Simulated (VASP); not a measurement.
**CoSi2: single point with r2SCAN**

The system is CoSi2.

```
CELL_PARAMETERS angstrom
0.00000 5.35600 5.35600
2.67800 0.00000 2.67800
2.67800 2.67800 0.00000
ATOMIC_POSITIONS crystal
Co 0.00000 0.00000 0.00000
Co 0.50000 0.00000 0.00000
Si 0.12500 0.25000 0.25000
Si 0.37500 0.75000 0.75000
Si 0.62500 0.25000 0.25000
Si 0.87500 0.75000 0.75000
```

- Program: VASP 6.6.1
- Task: single point
- Functional: r2SCAN
- Potentials or basis: VASP PAW PBE potentials, release 64 (Co, Si)
- Cutoff: 660 eV
- k mesh: 4 × 8 × 8
- Occupations: fermi-dirac, width 0.05 eV
- Spin: no spin polarisation

```json
{"Pressure": "-4.5 GPa", "Band gap on the k mesh": "zero (bands 17 and 18 overlap by 3.98 eV)"}
```

Levels at points of the mesh, in eV from the Fermi level:
```
           k point  band 13  band 14  band 15  band 16  band 17  band 18  band 19  band 20  band 21  band 22
(0.00, 0.00, 0.00)    -1.62    -0.50    -0.50     1.30     3.21     3.65     3.65     3.65     3.67     3.67
(0.50, 0.00, 0.00)    -0.79    -0.79     1.30     1.30     1.30     1.30     2.77     2.77     4.20     4.20
(0.00, 0.50, 0.00)    -1.90    -1.62    -1.62    -1.35    -0.50    -0.50     1.86     3.21     3.22     3.67
(0.50, 0.50, 0.00)    -1.75    -1.75    -1.06    -1.06    -0.77    -0.77     2.28     2.28     5.52     5.52
```

Wall time 12 min on 1 thread of Oxide Virtual Turin-like Processor, on a shared host, peak memory 0.28 GiB.

Caveat: the cell stands under tension; the PAW data sets were made with another functional, which shifts forces and pressure a little. Spin polarisation is off, so any magnetic state and its effect on volume and gap are missing.
